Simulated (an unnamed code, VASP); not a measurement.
Si: VASP beside the unnamed code

The input INCAR:

```
PREC = Accurate
ENCUT = 520
EDIFF = 1E-6
ISMEAR = 0
SIGMA = 0.05
LREAL = False
LASPH = True
NELM = 80
ALGO = Normal
ISIF = 2
LWAVE = False
LCHARG = False
GGA = PE
NBANDS = 16
```

The input KPOINTS:

```
regular mesh
0
Gamma
  12 12 6
```

The input POSCAR:

```
Si
1.0
    3.7162943274      0.0000000000      0.0000000000
   -1.8581471637      3.4518647470      0.0000000000
    0.0000000000      0.0000000000      6.3646810974
Si
4
Direct
    0.3333333333      0.6666666667      0.0629320729
    0.6666666667      0.3333333333      0.5629320729
    0.3333333333      0.6666666667      0.4370679271
    0.6666666667      0.3333333333      0.9370679271
```

Input for the unnamed code:

```yaml
crystal:
  lattice:
    - [3.7162943274, 0.0, 0.0]
    - [-1.8581471637, 3.451864747, 0.0]
    - [0.0, 0.0, 6.3646810974]
  atoms:
    - { symbol: Si, position: [0.3333333333, 0.6666666667, 0.0629320729] }
    - { symbol: Si, position: [0.6666666667, 0.3333333333, 0.5629320729] }
    - { symbol: Si, position: [0.3333333333, 0.6666666667, 0.4370679271] }
    - { symbol: Si, position: [0.6666666667, 0.3333333333, 0.9370679271] }
basis:
  ecutwfc: 420
kpoints:
  mp_grid: { grid: [12, 12, 6] }
hamiltonian:
  xc: pbe
  pseudopotentials: { kind: paw, paw: { folder: soft_1 } }
scf:
  occupations: { method: gaussian, width: 0.05 }
output:
  forces: true
  stress: true
  eigenvalues: true
```

Change from the starting cell: engineering shear strain xy +0.0000, strain +e along x and -e along y -0.0350.

Alike in both runs: task single point; functional PBE; k mesh 12 × 12 × 6; occupations gaussian, width 0.05 eV; no spin polarisation.

```csv
,VASP,unnamed code
version,VASP 6.6.1,unnamed code
potentials or method,"VASP PAW PBE potentials, release 64 (Si)","scalar-relativistic, plane waves, PAW"
plane-wave cutoff (eV),520,420
valence electrons in the cell,16,16
```

VASP gave:

| Quantity | Value |
| --- | --- |
| gap on the k mesh at the Fermi level (eV) | 0.07 |
| least direct gap on the mesh (eV) | 0.53 |
| pressure (GPa) | 0.3 |
| traceless stress, the component that is largest in VASP (GPa) | 6.02 |
| rms of the force components (eV/Å) | 0.270 |

Task: Which values does the unnamed code return?

Result: gap on the k mesh at the Fermi level (eV): 0.07; least direct gap on the mesh (eV): 0.53; pressure (GPa): 0.4; traceless stress, the component that is largest in VASP (GPa): 6.01; rms of the force components (eV/Å): 0.272.

Atom by atom the forces differ by 0.001 eV/Å (rms over components).

Cost of the runs:

- unnamed code: 8.6 s of wall time on 2 threads of an Arm Neoverse N1, started by `dft run input.yaml --threads 2 --pin off --max-ram 4096MiB --backend cpu --events-out ev --progress --plain --runs-dir out`.

Each time is that of a single run on a shared host, so it is rough. A run may also have computed things that aren't shown. The unnamed code was a development build.
